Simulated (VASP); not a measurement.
# MgS in VASP: further runs

The runs below take MgS through single point, with PBE.

Everything below comes from runs of VASP 6.6.1. Logs are shortened: lines on timing, memory, paths and dates and some standing lists are left out, and cuts for length are marked.

## 1. The cell of the first run

The structure is cubic, space group Fm-3m (No. 225). Conventional cell: a = 5.125 Å, b = 5.125 Å, c = 5.125 Å, α = 90.00°, β = 90.00°, γ = 90.00°. Within 3.4 Å of Mg (site symmetry m-3m) lie 6 S at 2.56 Å. Within 3.4 Å of S (site symmetry m-3m) lie 6 Mg at 2.56 Å.

## 2. Single point, PBE (strain -0.015 along x and y, -0.015 along z)

Contents of INCAR:

```
SYSTEM = MgS
ALGO = Normal
EDIFF = 1E-6
ENCUT = 600
GGA = PE
GGA_COMPAT = .FALSE.
ISIF = 2
ISMEAR = 0
LASPH = .TRUE.
LCHARG = .TRUE.
LELF = .TRUE.
LREAL = .FALSE.
LVHAR = .TRUE.
LWAVE = .FALSE.
NBANDS = 11
NELM = 120
PREC = Accurate
SIGMA = 0.05
```

Contents of KPOINTS:

```
k-points
0
G
  8 8 8
  0 0 0
```

Contents of POSCAR:

```
MgS
1.0
    0.0000000000      2.5626252500      2.5626252500
    2.5626252500      0.0000000000      2.5626252500
    2.5626252500      2.5626252500      0.0000000000
Mg S
1 1
Direct
    0.0000000000      0.0000000000      0.0000000000
    0.5000000000      0.5000000000      0.5000000000
```

Potentials or basis: VASP PAW PBE potentials, release 64 (Mg, S).

Run with:

```
> cat potpaw_PBE.64/Mg/POTCAR potpaw_PBE.64/S/POTCAR > POTCAR
> mpirun -np 1 vasp_std > vasp.out
```

OUTCAR:

```text
SYSTEM = MgS
   EDIFF = 1E-6
   ENCUT = 600
   GGA = PE
   ISIF = 2
   ISMEAR = 0
   LASPH = .TRUE.
   LREAL = .FALSE.
   NELM = 120
   PREC = Accurate

 ion  position               nearest neighbor table
   1  0.000  0.000  0.000-   2 2.56   2 2.56   2 2.56   2 2.56   2 2.56   2 2.56
   2  0.500  0.500  0.500-   1 2.56   1 2.56   1 2.56   1 2.56   1 2.56   1 2.56

  LATTYP: Found a face centered cubic cell.
 ALAT       =     5.1252505000

  Lattice vectors:

 A1 = (   0.0000000000,   2.5626252500,   2.5626252500)
 A2 = (   2.5626252500,   0.0000000000,   2.5626252500)
 A3 = (   2.5626252500,   2.5626252500,   0.0000000000)

Analysis of symmetry for initial positions (statically):
=====================================================================
 Subroutine PRICEL returns:
 Original cell was already a primitive cell.

 Routine SETGRP: Setting up the symmetry group for a
 face centered cubic supercell.

 Subroutine GETGRP returns: Found 48 space group operations
 (whereof 48 operations were pure point group operations)
 out of a pool of 48 trial point group operations.

The static configuration has the point symmetry O_h .

Analysis of symmetry for dynamics (positions and initial velocities):
=====================================================================
 Subroutine PRICEL returns:
 Original cell was already a primitive cell.

 Routine SETGRP: Setting up the symmetry group for a
 face centered cubic supercell.

 Subroutine GETGRP returns: Found 48 space group operations
 (whereof 48 operations were pure point group operations)
 out of a pool of 48 trial point group operations.

The dynamic configuration has the point symmetry O_h .

 Subroutine INISYM returns: Found 48 space group operations
 (whereof 48 operations are pure point group operations),
 and found     1 'primitive' translations

----------------------------------------------------------------------------------------

                                     Primitive cell

  volume of cell :      33.6578

  direct lattice vectors                    reciprocal lattice vectors
     0.000000000  2.562625250  2.562625250    -0.195112415  0.195112415  0.195112415
     2.562625250  0.000000000  2.562625250     0.195112415 -0.195112415  0.195112415
     2.562625250  2.562625250  0.000000000     0.195112415  0.195112415 -0.195112415

  length of vectors
     3.624099384  3.624099384  3.624099384     0.337944615  0.337944615  0.337944615

  position of ions in fractional coordinates (direct lattice)
     0.000000000  0.000000000  0.000000000
     0.500000000  0.500000000  0.500000000

  ion indices of the primitive-cell ions
   primitive index   ion index
                 1           1
                 2           2

----------------------------------------------------------------------------------------

 KPOINTS: k-points

Automatic generation of k-mesh.
 Grid dimensions read from file:
 generate k-points for:    8    8    8

 Generating k-lattice:

  Cartesian coordinates                     Fractional coordinates (reciprocal lattice)
    -0.024389052  0.024389052  0.024389052     0.125000000  0.000000000  0.000000000
     0.024389052 -0.024389052  0.024389052     0.000000000  0.125000000  0.000000000
     0.024389052  0.024389052 -0.024389052     0.000000000  0.000000000  0.125000000

  Length of vectors
     0.042243077  0.042243077  0.042243077

  Shift w.r.t. Gamma in fractional coordinates (k-lattice)
     0.000000000  0.000000000  0.000000000

 Subroutine IBZKPT returns following result:
 ===========================================

 Found     29 irreducible k-points:

 Following reciprocal coordinates:
            Coordinates               Weight
  0.000000  0.000000  0.000000      1.000000
  0.125000  0.000000  0.000000      8.000000
  0.250000  0.000000  0.000000      8.000000
  0.375000  0.000000  0.000000      8.000000
  0.500000  0.000000  0.000000      4.000000
  0.125000  0.125000  0.000000      6.000000
[... 16 lines left out ...]
  0.500000  0.250000  0.125000     48.000000
 -0.375000  0.250000  0.125000     24.000000
 [... further k-points ...]
   k-points           NKPTS =     29   k-points in BZ     NKDIM =     29   number of bands    NBANDS=     11
   number of dos      NEDOS =    301   number of ions     NIONS =      2
   total plane-waves  NPLWV =  27000
   dimension x,y,z NGX =    30 NGY =   30 NGZ =   30
   dimension x,y,z NGXF=    60 NGYF=   60 NGZF=   60
   ions per type =               1   1
   NGX,Y,Z   is equivalent  to a cutoff of  13.76, 13.76, 13.76 a.u.
   NGXF,Y,Z  is equivalent  to a cutoff of  27.52, 27.52, 27.52 a.u.
 SYSTEM =  MgS
   PREC   = accura    normal or accurate (medium, high low for compatibility)
   ISTART =      0    job   : 0-new  1-cont  2-samecut
   ICHARG =      2    charge: 1-file 2-atom 10-const
   ISPIN  =      1    spin polarized calculation?
   LNONCOLLINEAR =      F non collinear calculations
   LSORBIT =      F    spin-orbit coupling
   LASPH  =      T    aspherical Exc in radial PAW
   ENCUT  =  600.0 eV  44.10 Ry    6.64 a.u.   7.24  7.24  7.24*2*pi/ulx,y,z
   NELM   =    120;   NELMIN=  2; NELMDL= -5     # of ELM steps
   EDIFF  = 0.1E-05   stopping-criterion for ELM
   LREAL  =      F    real-space projection
   EDIFFG = 0.1E-04   stopping-criterion for IOM
   NSW    =      0    number of steps for IOM
   IBRION =     -1    ionic relax: 0-MD 1-quasi-New 2-CG
   NFREE  =      0    steps in history (QN), initial steepest desc. (CG)
   ISIF   =      2    stress and relaxation
   ISYM   =      2    0-nonsym 1-usesym 2-fastsym
   POTIM  = 0.5000    time-step for ionic-motion
   TEBEG  =    0.0;   TEEND  =   0.0 temperature during run
   PSTRESS=    0.0 pullay stress
   NELECT =       8.0000    total number of electrons
   NUPDOWN=      -1.0000    fix difference up-down
   EMIN   =  10.00;   EMAX   =-10.00  energy-range for DOS
   EFERMI =   0.00;   METHOD = LEGACY
   ISMEAR =     0;   SIGMA  =   0.05  broadening in eV -4-tet -1-fermi 0-gaus
   EFERMI_NEDOS =   21; number of points for ismear=-14 and -15
   IALGO  =     38    algorithm
   IMIX   =      4    mixing-type and parameters
     AMIX     =   0.40;   BMIX     =  1.00
     AMIX_MAG =   1.60;   BMIX_MAG =  1.00
  volume/ion in A,a.u.               =      16.83       113.57
  Fermi-wavevector in a.u.,A,eV,Ry     =   1.014090  1.916352 13.991932  1.028378
  Thomas-Fermi vector in A             =   2.147297
   LORBIT       =      0    0 simple, 1 ext, 2 COOP (PROOUT), +10 PAW based schemes
   GGA     = PE    functional components
   LHFCALC =     F    Hartree Fock is set to
   AEXX    =    0.0000 exact exchange contribution
   IVDW    =     0    specifies the selected vdW correction
   LEPSILON=     F    determine dielectric tensor
   LRPA    =     F    only Hartree local field effects (RPA)
 non-spin polarized calculation
 Gauss-broadening in eV      SIGMA  =   0.05
  energy-cutoff  :      600.00
  volume of cell :       33.66
 maximum number of plane-waves:      1158
 NGX is ok and might be reduce to    30

 number of electron       8.0000001 magnetization

 Free energy of the ion-electron system (eV)
  ---------------------------------------------------
  ext. energy  EPLUGINS =         0.00000000
  ---------------------------------------------------
  free energy    TOTEN  =        -8.47526763 eV

  energy without entropy =       -8.47526763  energy(sigma->0) =       -8.47526763

 E-fermi :   4.3557     XC(G=0):  -9.8768

 val. band max:        4.1397047652   @ k =   0.0000   0.0000   0.0000
 cond. band min:       7.0124839418   @ k =   0.5000   0.5000   0.0000
 fundamental gap:      2.8727791766
 Fermi energy:         4.3557340471

 k-point     1 :       0.0000    0.0000    0.0000
  band No.  band energies     occupation
      1      -8.7934      2.00000
      2       4.1397      2.00000
      3       4.1397      2.00000
      4       4.1397      2.00000
      5       8.2189      0.00000
      6      12.0612      0.00000
      7      12.0612      0.00000
      8      12.0612      0.00000
      9      14.5369      0.00000
     10      14.5369      0.00000
     11      16.7823      0.00000

 k-point     2 :       0.1250    0.0000    0.0000
  band No.  band energies     occupation
      1      -8.6312      2.00000
      2       3.0621      2.00000
      3       4.0286      2.00000
      4       4.0286      2.00000
      5       8.9963      0.00000
      6      11.7871      0.00000
      7      12.3312      0.00000
      8      12.3312      0.00000
      9      13.9346      0.00000
     10      13.9346      0.00000
     11      17.1745      0.00000

 k-point     3 :       0.2500    0.0000    0.0000
  band No.  band energies     occupation
      1      -8.1899      2.00000
      2       1.2188      2.00000
      3       3.7877      2.00000
      4       3.7877      2.00000
      5       9.2644      0.00000
      6      12.0064      0.00000
      7      12.0064      0.00000
      8      12.7103      0.00000
      9      14.5113      0.00000
     10      14.5113      0.00000
     11      16.3446      0.00000
[... 267 lines left out ...]
 k-point    23 :       0.5000    0.2500    0.1250
  band No.  band energies     occupation
      1      -7.3788      2.00000
      2       0.0382      2.00000
      3       2.0156      2.00000
      4       3.0769      2.00000
      5       9.8788      0.00000
      6      10.6251      0.00000
      7      12.0582      0.00000
      8      13.3512      0.00000
      9      16.0316      0.00000
     10      18.7137      0.00000
     11      19.3901      0.00000

 k-point    24 :      -0.3750    0.2500    0.1250
  band No.  band energies     occupation
      1      -7.1541      2.00000
      2      -0.3905      2.00000
      3       1.8662      2.00000
      4       2.9072      2.00000
      5       9.8188      0.00000
      6      10.3433      0.00000
      7      12.7019      0.00000
      8      13.7816      0.00000
      9      16.6056      0.00000
     10      17.8407      0.00000
     11      19.9901      0.00000

 [... further k-points ...]

------------------------ aborting loop because EDIFF is reached ----------------------------------------

  FORCE on cell =-STRESS in cart. coord.  units (eV):
  Direction    XX          YY          ZZ          XY          YZ          ZX
  --------------------------------------------------------------------------------------
  -------------------------------------------------------------------------------------
  Total        1.0038972      1.0038972      1.0038972      0.0000000      0.0000000     -0.0000000
  in kB       47.7875217     47.7875217     47.7875217      0.0000000      0.0000000     -0.0000000
  external PRESSURE =      47.7875217 kB  Pullay stress =       0.0000000 kB

 VOLUME and BASIS-vectors are now :
 -----------------------------------------------------------------------------
  energy-cutoff  :      600.00
  volume of cell :       33.66
      direct lattice vectors                 reciprocal lattice vectors
     0.000000000  2.562625250  2.562625250    -0.195112415  0.195112415  0.195112415
     2.562625250  0.000000000  2.562625250     0.195112415 -0.195112415  0.195112415
     2.562625250  2.562625250  0.000000000     0.195112415  0.195112415 -0.195112415

 POSITION                                       TOTAL-FORCE (eV/Angst)
 -----------------------------------------------------------------------------------
      0.00000      0.00000      0.00000         0.000000      0.000000     -0.000000
      2.56263      2.56263      2.56263         0.000000      0.000000      0.000000
 -----------------------------------------------------------------------------------
    total drift:                               -0.000000     -0.000000      0.000000

  FREE ENERGIE OF THE ION-ELECTRON SYSTEM (eV)
  ---------------------------------------------------
  free  energy   TOTEN  =        -8.4752676340 eV

  energy  without entropy=       -8.4752676340  energy(sigma->0) =       -8.47526763
```

Wall time 11 s (1 thread of Intel Xeon Platinum 8375C at 2.90GHz (Ice Lake), shared host); peak memory 0.16 GiB.

What came out:

```yaml
Free_energy: -8.4753 eV
Pressure: 4.8 GPa
Band_gap_on_the_k_mesh: 2.87 eV (least direct gap 4.08 eV)
```

Levels at points of the mesh, in eV from the valence-band top:
| k point | band 1 | band 2 | band 3 | band 4 | band 5 | band 6 | band 7 | band 8 |
| --- | --- | --- | --- | --- | --- | --- | --- | --- |
| (0.00, 0.00, 0.00) | -12.93 | 0.00 | 0.00 | 0.00 | 4.08 | 7.92 | 7.92 | 7.92 |
| (0.50, 0.00, 0.00) | -11.51 | -5.07 | -0.64 | -0.64 | 4.61 | 6.96 | 6.96 | 10.61 |
| (0.50, 0.50, 0.00) | -11.10 | -4.44 | -1.79 | -1.79 | 2.87 | 4.25 | 12.46 | 12.95 |

Caveat: the cell differs from its parent crystal (strain -0.015 along x and y, -0.015 along z); the cell stands under pressure.

## 3. Single point, PBE (strain +0.015 along x and y, +0.015 along z)

Contents of INCAR:

```
SYSTEM = MgS
PREC     = Accurate       ! precision mode
ENCUT    = 600            ! plane-wave cutoff, eV
EDIFF    = 1E-6           ! SCF threshold, eV
ISMEAR   = 0              ! smearing method
SIGMA    = 0.05           ! smearing width, eV
LREAL    = .False.        ! projectors in reciprocal space
LASPH    = .True.         ! aspherical terms in the spheres
NELM     = 120            ! most SCF steps
ALGO     = Normal         ! electronic algorithm
ISIF     = 2              ! what is computed and relaxed
LWAVE    = .False.        ! write WAVECAR
LCHARG   = .False.        ! write CHGCAR
GGA      = PE             ! functional
NBANDS   = 11             ! bands
GGA_COMPAT= .False.
```

Contents of KPOINTS:

```
regular mesh
0
Gamma
  8 8 8
  0 0 0
```

Contents of POSCAR:

```
MgS
1.0
    0.0000000000      2.6406747500      2.6406747500
    2.6406747500      0.0000000000      2.6406747500
    2.6406747500      2.6406747500      0.0000000000
Mg S
1 1
Direct
    0.0000000000      0.0000000000      0.0000000000
    0.5000000000      0.5000000000      0.5000000000
```

Potentials or basis: VASP PAW PBE potentials, release 64 (Mg, S).

Run with:

```
> cat potpaw_PBE.64/Mg/POTCAR potpaw_PBE.64/S/POTCAR > POTCAR
> mpirun -np 1 vasp_std > vasp.out
```

It took 9.5 s on 1 thread of Intel Xeon Platinum 8375C at 2.90GHz (Ice Lake), shared host; peak memory 0.17 GiB.

The run converged. Its results:

```yaml
Free_energy: -8.4945 eV
Pressure: -2.3 GPa
Band_gap_on_the_k_mesh: 2.68 eV (least direct gap 3.37 eV)
```

Levels at points of the mesh, in eV from the valence-band top:
```
           k point  band 1  band 2  band 3  band 4  band 5  band 6  band 7  band 8  band 9
(0.00, 0.00, 0.00)  -12.42    0.00    0.00    0.00    3.37    7.98    7.98    7.98   10.30
(0.50, 0.00, 0.00)  -11.23   -4.60   -0.54   -0.54    4.48    6.85    6.85    9.62   11.91
(0.50, 0.50, 0.00)  -10.89   -3.96   -1.58   -1.58    2.68    4.52   11.57   12.69   12.92
```

Caveat: the cell differs from its parent crystal (strain +0.015 along x and y, +0.015 along z).

## 4. Single point, PBE (strain +0.030 along x and y, +0.030 along z)

Contents of INCAR:

```
SYSTEM = MgS
PREC = Accurate ; ENCUT = 600
EDIFF = 1E-6 ; ISMEAR = 0
SIGMA = 0.05 ; LREAL = .FALSE.
LASPH = .TRUE. ; NELM = 120
ALGO = Normal ; ISIF = 2
LWAVE = .FALSE. ; LCHARG = .TRUE.
GGA = PE ; LELF = .TRUE.
LVHAR = .TRUE. ; NBANDS = 11
GGA_COMPAT = .FALSE.
```

Contents of KPOINTS:

```
regular mesh
0
G
  8 8 8
  0 0 0
```

Contents of POSCAR:

```
MgS
1.0
    0.0000000000      2.6796995000      2.6796995000
    2.6796995000      0.0000000000      2.6796995000
    2.6796995000      2.6796995000      0.0000000000
Mg S
1 1
Direct
    0.0000000000      0.0000000000      0.0000000000
    0.5000000000      0.5000000000      0.5000000000
```

Run with:

```
> cat potpaw_PBE.64/Mg/POTCAR potpaw_PBE.64/S/POTCAR > POTCAR
> mpirun -np 1 vasp_std > vasp.out
```

It took 12 s on 1 thread of Intel Xeon Platinum 8375C at 2.90GHz (Ice Lake), shared host; peak memory 0.17 GiB.

It converged, with:

* Free energy: -8.4567 eV
* Pressure: -4.9 GPa
* Band gap on the k mesh: 2.58 eV (least direct gap 3.05 eV)

Levels at points of the mesh, in eV from the valence-band top:
| k point | band 2 | band 3 | band 4 | band 5 | band 6 | band 7 |
| --- | --- | --- | --- | --- | --- | --- |
| (0.00, 0.00, 0.00) | 0.00 | 0.00 | 0.00 | 3.05 | 7.99 | 7.99 |
| (0.50, 0.00, 0.00) | -4.38 | -0.50 | -0.50 | 4.41 | 6.79 | 6.79 |
| (0.50, 0.50, 0.00) | -3.75 | -1.49 | -1.49 | 2.58 | 4.64 | 11.15 |

Caveat: the cell differs from its parent crystal (strain +0.030 along x and y, +0.030 along z); the cell stands under tension. A k mesh can miss the band edges.

(Part 1 of 2 ends here.)
